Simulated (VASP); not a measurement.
# WS2 (P6_3/mmc) in VASP: notebook, part 3 of 4

VASP 6.6.1. The steps go on from the part before.

### 5 Relaxation of cell and atoms, PBEsol

Input file INCAR:

```
SYSTEM = WS2
PREC = Accurate ; ENCUT = 600
EDIFF = 1E-6 ; ISMEAR = -1
SIGMA = 0.05 ; LREAL = .FALSE.
LASPH = .TRUE. ; NELM = 100
ALGO = Normal ; ISIF = 3
LWAVE = .FALSE. ; LCHARG = .FALSE.
GGA = PS ; IBRION = 2
NSW = 60 ; EDIFFG = -0.01
```

Input file KPOINTS:

```
Automatic mesh
0
G
  10 10 3
  0 0 0
```

Input file POSCAR:

```
WS2
1.0
    3.1800000000      0.0000000000      0.0000000000
   -1.5900000000      2.7539607840      0.0000000000
    0.0000000000      0.0000000000     12.5000000000
W S
2 4
Direct
    0.6666666667      0.3333333333      0.7500000000
    0.3333333333      0.6666666667      0.2500000000
    0.6666666667      0.3333333333      0.3750000000
    0.3333333333      0.6666666667      0.8750000000
    0.6666666667      0.3333333333      0.1250000000
    0.3333333333      0.6666666667      0.6250000000
```

Potentials or basis: VASP PAW PBE potentials, release 64 (W_sv, S).

Command:

```sh
$ cat potpaw_PBE.64/W_sv/POTCAR potpaw_PBE.64/S/POTCAR > POTCAR
$ mpirun -np 1 vasp_std > vasp.out
```

OUTCAR:

```text
SYSTEM = WS2
   PREC = Accurate
   ENCUT = 600
   EDIFF = 1E-6
   ISMEAR = -1
   LREAL = .FALSE.
   LASPH = .TRUE.
   NELM = 100
   ISIF = 3
   GGA = PS
   IBRION = 2
   NSW = 60
   EDIFFG = -0.01

 ion  position               nearest neighbor table
   1  0.667  0.333  0.750-   4 2.41   6 2.41   4 2.41   6 2.41   4 2.41   6 2.41
   2  0.333  0.667  0.250-   3 2.41   5 2.41   3 2.41   5 2.41   3 2.41   5 2.41
   3  0.667  0.333  0.375-   2 2.41   2 2.41   2 2.41
   4  0.333  0.667  0.875-   1 2.41   1 2.41   1 2.41
   5  0.667  0.333  0.125-   2 2.41   2 2.41   2 2.41
   6  0.333  0.667  0.625-   1 2.41   1 2.41   1 2.41

  LATTYP: Found a hexagonal cell.
 ALAT       =     3.1800000000
 C/A-ratio  =     3.9308176101

  Lattice vectors:

 A1 = (   3.1800000000,   0.0000000000,   0.0000000000)
 A2 = (  -1.5900000000,   2.7539607840,   0.0000000000)
 A3 = (   0.0000000000,   0.0000000000,  12.5000000000)

Analysis of symmetry for initial positions (statically):
=====================================================================
 Subroutine PRICEL returns:
 Original cell was already a primitive cell.

 Routine SETGRP: Setting up the symmetry group for a
 hexagonal supercell.

 Subroutine GETGRP returns: Found 24 space group operations
 (whereof 12 operations were pure point group operations)
 out of a pool of 24 trial point group operations.

The static configuration has the point symmetry D_3d.
 The point group associated with its full space group is D_6h.

Analysis of symmetry for dynamics (positions and initial velocities):
=====================================================================
 Subroutine PRICEL returns:
 Original cell was already a primitive cell.

 Routine SETGRP: Setting up the symmetry group for a
 hexagonal supercell.

 Subroutine GETGRP returns: Found 24 space group operations
 (whereof 12 operations were pure point group operations)
 out of a pool of 24 trial point group operations.

The dynamic configuration has the point symmetry D_3d.
 The point group associated with its full space group is D_6h.

 Subroutine INISYM returns: Found 24 space group operations
 (whereof 12 operations are pure point group operations),
 and found     1 'primitive' translations

----------------------------------------------------------------------------------------

                                     Primitive cell

  volume of cell :     109.4699

  direct lattice vectors                    reciprocal lattice vectors
     3.180000000  0.000000000  0.000000000     0.314465409  0.181556688  0.000000000
    -1.590000000  2.753960784  0.000000000     0.000000000  0.363113377  0.000000000
     0.000000000  0.000000000 12.500000000     0.000000000  0.000000000  0.080000000

  length of vectors
     3.180000000  3.180000000 12.500000000     0.363113377  0.363113377  0.080000000

  position of ions in fractional coordinates (direct lattice)
     0.666666667  0.333333333  0.750000000
     0.333333333  0.666666667  0.250000000
     0.666666667  0.333333333  0.375000000
     0.333333333  0.666666667  0.875000000
     0.666666667  0.333333333  0.125000000
     0.333333333  0.666666667  0.625000000

  ion indices of the primitive-cell ions
   primitive index   ion index
                 1           1
                 2           2
[... 70 lines left out ...]
   ISPIN  =      1    spin polarized calculation?
   LNONCOLLINEAR =      F non collinear calculations
   LSORBIT =      F    spin-orbit coupling
   LASPH  =      T    aspherical Exc in radial PAW
   ENCUT  =  600.0 eV  44.10 Ry    6.64 a.u.   6.35  6.35 24.97*2*pi/ulx,y,z
   NELM   =    100;   NELMIN=  2; NELMDL= -5     # of ELM steps
   EDIFF  = 0.1E-05   stopping-criterion for ELM
   LREAL  =      F    real-space projection
   EDIFFG = -.1E-01   stopping-criterion for IOM
   NSW    =     60    number of steps for IOM
   IBRION =      2    ionic relax: 0-MD 1-quasi-New 2-CG
   NFREE  =      1    steps in history (QN), initial steepest desc. (CG)
   ISIF   =      3    stress and relaxation
   ISYM   =      2    0-nonsym 1-usesym 2-fastsym
   POTIM  = 0.5000    time-step for ionic-motion
   TEBEG  =    0.0;   TEEND  =   0.0 temperature during run
   PSTRESS=    0.0 pullay stress
   NELECT =      52.0000    total number of electrons
   NUPDOWN=      -1.0000    fix difference up-down
   EMIN   =  10.00;   EMAX   =-10.00  energy-range for DOS
   EFERMI =   0.00;   METHOD = LEGACY
   ISMEAR =    -1;   SIGMA  =   0.05  broadening in eV -4-tet -1-fermi 0-gaus
   EFERMI_NEDOS =   21; number of points for ismear=-14 and -15
   IALGO  =     38    algorithm
   IMIX   =      4    mixing-type and parameters
     AMIX     =   0.40;   BMIX     =  1.00
     AMIX_MAG =   1.60;   BMIX_MAG =  1.00
  volume/ion in A,a.u.               =      18.24       123.12
  Fermi-wavevector in a.u.,A,eV,Ry     =   1.277353  2.413847 22.199688  1.631631
  Thomas-Fermi vector in A             =   2.409958
   LORBIT       =      0    0 simple, 1 ext, 2 COOP (PROOUT), +10 PAW based schemes
   GGA     = PS    functional components
   LHFCALC =     F    Hartree Fock is set to
   AEXX    =    0.0000 exact exchange contribution
   IVDW    =     0    specifies the selected vdW correction
   LEPSILON=     F    determine dielectric tensor
   LRPA    =     F    only Hartree local field effects (RPA)
 conjugate gradient relaxation of ions
 non-spin polarized calculation
  energy-cutoff  :      600.00
  volume of cell :      109.47
 maximum number of plane-waves:      3691
 NGX is ok and might be reduce to    28
   NGX = 13   NGY = 13   NGZ = 49

--------------------------------------- Ionic step        1  -------------------------------------------

 number of electron      51.9999998 magnetization

 Free energy of the ion-electron system (eV)
  ---------------------------------------------------
  ext. energy  EPLUGINS =         0.00000000
  ---------------------------------------------------
  free energy    TOTEN  =       -50.53216715 eV

  energy without entropy =      -50.53216660  energy(sigma->0) =      -50.53216687

------------------------ aborting loop because EDIFF is reached ----------------------------------------

  FORCE on cell =-STRESS in cart. coord.  units (eV):
  Direction    XX          YY          ZZ          XY          YZ          ZX
  --------------------------------------------------------------------------------------
  -------------------------------------------------------------------------------------
  Total       -2.3043722     -2.3043722     -0.6423889      0.0000000      0.0000000      0.0000000
  in kB      -33.7262704    -33.7262704     -9.4018582      0.0000000      0.0000000      0.0000000
  external PRESSURE =     -25.6181330 kB  Pullay stress =       0.0000000 kB
[... 101 lines left out ...]
  FREE ENERGIE OF THE ION-ELECTRON SYSTEM (eV)
  ---------------------------------------------------
  free  energy   TOTEN  =       -50.5502222495 eV

  energy  without entropy=      -50.5502217421  energy(sigma->0) =      -50.55022200

[... ionic steps 4 to 15 ...]

--------------------------------------- Ionic step       16  -------------------------------------------

 number of electron      51.9999996 magnetization

------------------------ aborting loop because EDIFF is reached ----------------------------------------
[... 75 lines left out ...]
--------------------------------------- Ionic step       18  -------------------------------------------

 number of electron      51.9999997 magnetization

 Free energy of the ion-electron system (eV)
  ---------------------------------------------------
  ext. energy  EPLUGINS =         0.00000000
  ---------------------------------------------------
  free energy    TOTEN  =       -50.55625093 eV

  energy without entropy =      -50.55625071  energy(sigma->0) =      -50.55625082

 E-fermi :   7.5062     XC(G=0): -10.9448

 val. band max:        6.9690967946   @ k =   0.0000   0.0000   0.0000
 cond. band min:       8.1567967169   @ k =   0.2000   0.2000   0.0000
 fundamental gap:      1.1876999223
 Fermi energy:         7.5061647261

 k-point     1 :       0.0000    0.0000    0.0000
  band No.  band energies     occupation
      1     -67.4546      2.00000
      2     -67.4546      2.00000
      3     -31.7316      2.00000
      4     -31.7316      2.00000
      5     -31.5383      2.00000
      6     -31.5383      2.00000
[... 805 lines left out ...]
     30       9.8921      0.00000
     31      10.4686      0.00000

 [... further k-points ...]

------------------------ aborting loop because EDIFF is reached ----------------------------------------

  FORCE on cell =-STRESS in cart. coord.  units (eV):
  Direction    XX          YY          ZZ          XY          YZ          ZX
  --------------------------------------------------------------------------------------
  -------------------------------------------------------------------------------------
  Total        0.0276120      0.0276120      0.0197631      0.0000000     -0.0000000      0.0000000
  in kB        0.4065626      0.4065626      0.2909945      0.0000000     -0.0000000      0.0000000
  external PRESSURE =       0.3680399 kB  Pullay stress =       0.0000000 kB
[... 21 lines left out ...]
  FREE ENERGIE OF THE ION-ELECTRON SYSTEM (eV)
  ---------------------------------------------------
  free  energy   TOTEN  =       -50.5562509281 eV

  energy  without entropy=      -50.5562507058  energy(sigma->0) =      -50.55625082

 reached required accuracy - stopping structural energy minimisation
```

It took 12 min on 1 thread of AMD EPYC 9R45 (Zen 5), shared host; peak memory 0.32 GiB.

What came out:

```yaml
Free_energy: -50.5563 eV
Relaxed_volume: 18.14 Å³/atom
Relaxed_cell: a = 3.147 Å, b = 3.147 Å, c = 12.689 Å, α = 90.00°, β = 90.00°, γ = 120.00°
Space_group_after_relaxing_to_0.1_Å: P6_3/mmc (No. 194)
Energy_gained_by_relaxing: 4.0 meV/atom
Ionic_steps: 18
Pressure_after_relaxing: 0.0 GPa
Band_gap_on_the_k_mesh: 1.19 eV (least direct gap 2.20 eV)
```

Forces on the atoms (eV/Å):
```
W    0.000  0.000  0.000
W    0.000  0.000  0.000
S    0.000  0.000  0.003
S    0.000  0.000  0.003
S    0.000  0.000 -0.003
S    0.000  0.000 -0.003
```

The path:
```
step  energy change (eV)  largest force (eV/Å)  pressure (GPa)  volume (Å³)
   1              0.0000                0.1344           -2.56       109.47
   2              0.0296                0.6179            5.37       104.91
   3             -0.0181                0.1419            0.27       107.70
   4             -0.0223                0.0812           -0.07       107.50
   5             -0.0229                0.0219            0.02       107.56
   6             -0.0229                0.0256            0.02       107.55
   7             -0.0230                0.0192            0.07       107.58
   8             -0.0232                0.0017            0.22       107.65
   9             -0.0231                0.0349            0.54       107.79
  10             -0.0233                0.0106            0.34       107.70
  11             -0.0233                0.0100            0.34       107.71
  12             -0.0234                0.0073            0.31       107.76
  13             -0.0235                0.0019            0.26       107.86
  14             -0.0237                0.0087            0.16       108.05
  15             -0.0239                0.0292           -0.02       108.44
  16             -0.0239                0.0328           -0.05       108.51
  17             -0.0240                0.0240           -0.03       108.59
  18             -0.0241                0.0029            0.04       108.81
```

Final structure:
```xyz
6
Lattice="3.1468 0.0000 0.0000 -1.5734 2.7252 0.0000 0.0000 0.0000 12.6886" Properties=species:S:1:pos:R:3 pbc="T T T"
W     1.5734    0.9084    9.5165
W     0.0000    1.8168    3.1722
S     1.5734    0.9084    4.7403
S     0.0000    1.8168   11.0846
S     1.5734    0.9084    1.6040
S     0.0000    1.8168    7.9483
```

Caveat: the PAW data sets were made with another functional, which shifts forces and pressure a little; spin-orbit coupling is left out, which moves the levels of the heavy elements; this functional lacks dispersion, which binds layers or chains, so the pressure and a relaxed spacing across them are unreliable. A k mesh can miss the band edges.

(Continued in part 4 of 4.)
